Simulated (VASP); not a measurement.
Set up this calculation in VASP 6.6.1, as the native input.

| Quantity | Value |
| --- | --- |
| Task | single point |
| Functional | PBE |
| Potentials or basis | VASP PAW PBE potentials, release 64 (Zr_sv, C) |
| Cutoff | 600 eV |
| k mesh | 10 × 10 × 10 |
| Occupations | fermi-dirac, width 0.05 eV |
| Spin | no spin polarisation |
| Dipole correction | no |
| Further INCAR settings | ALGO = Normal; EDIFF = 1e-06; NBANDS = 15 |

The structure of ZrC lies in POSCAR:

```
ZrC
1.0
    0.0000000000      2.2708042582      2.2708042582
    2.2708042582      0.0000000000      2.2708042582
    2.2708042582      2.2708042582      0.0000000000
Zr C
1 1
Direct
    0.5000000000      0.5000000000      0.5000000000
    0.0000000000      0.0000000000      0.0000000000
```

The input as run:

INCAR

```
PREC = Accurate ; ENCUT = 600
EDIFF = 1E-6 ; ISMEAR = -1
SIGMA = 0.05 ; LREAL = F
LASPH = T ; NELM = 120
ALGO = Normal ; ISIF = 2
LWAVE = F ; LCHARG = F
GGA = PE ; NBANDS = 15
GGA_COMPAT = F
```

KPOINTS

```
regular mesh
0
Gamma
  10 10 10
```

Potentials or basis: VASP PAW PBE potentials, release 64 (Zr_sv, C).

The run is started by

```sh
$ cat potpaw_PBE.64/Zr_sv/POTCAR potpaw_PBE.64/C/POTCAR > POTCAR
$ mpirun -np 1 vasp_std > vasp.out
```

Results of the run:

```
Pressure               : 30.2 GPa
Band gap on the k mesh : zero (bands 8 and 9 overlap by 1.29 eV)
```

Caveat: the cell stands under pressure.

It took 26 s on 1 thread of Intel Xeon 8259CL (shared host), peak memory 0.14 GiB.
